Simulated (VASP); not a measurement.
A run of VASP 6.6.1:

Contents of INCAR:

```
PREC     = Accurate       # precision mode
ENCUT    = 600            # plane-wave cutoff, eV
EDIFF    = 1E-6           # SCF threshold, eV
ISMEAR   = 0              # smearing method
SIGMA    = 0.15           # smearing width, eV
LREAL    = F              # projectors in reciprocal space
LASPH    = T              # aspherical terms in the spheres
NELM     = 120            # most SCF steps
ALGO     = Normal         # electronic algorithm
ISIF     = 2              # what is computed and relaxed
LWAVE    = F              # write WAVECAR
LCHARG   = F              # write CHGCAR
GGA      = PE             # functional
NBANDS   = 39             # bands
GGA_COMPAT= F
```

The input KPOINTS:

```
regular mesh
0
Gamma
  4 4 2
```

POSCAR

```
Sn2GeO3
1.0
    3.7583293912     -0.0000000028      0.0000000000
   -1.8791646932      3.2548087300      0.0000000000
    0.0000000000      0.0000000000      8.0151771235
Sn Ge O
2 1 3
Direct
    0.3333333333      0.6666666667      0.8187906641
    0.3333333333      0.6666666667      0.1812093359
    0.6666666667      0.3333333333      0.5000000000
    0.6666666667      0.3333333333      0.0000000000
    0.0000000000      0.0000000000      0.5000000000
    0.0000000000      0.0000000000      0.0000000000
```

Potentials or basis: VASP PAW PBE potentials, release 64 (Sn_d, Ge_d, O).

The run is started by

```sh
$ cat potpaw_PBE.64/Sn_d/POTCAR potpaw_PBE.64/Ge_d/POTCAR potpaw_PBE.64/O/POTCAR > POTCAR
$ mpirun -np 1 vasp_std > vasp.out
```

Hardware: 1 thread of Intel(R) Xeon(R) Processor (Emerald Rapids), with other jobs on the host.

Question: How long does it take, and how much memory?

Answer: Run time: 73 s on 1 thread of Intel(R) Xeon(R) Processor (Emerald Rapids), on a shared host, peak memory 0.24 GiB. Counts: scf iterations 16, k points 8.
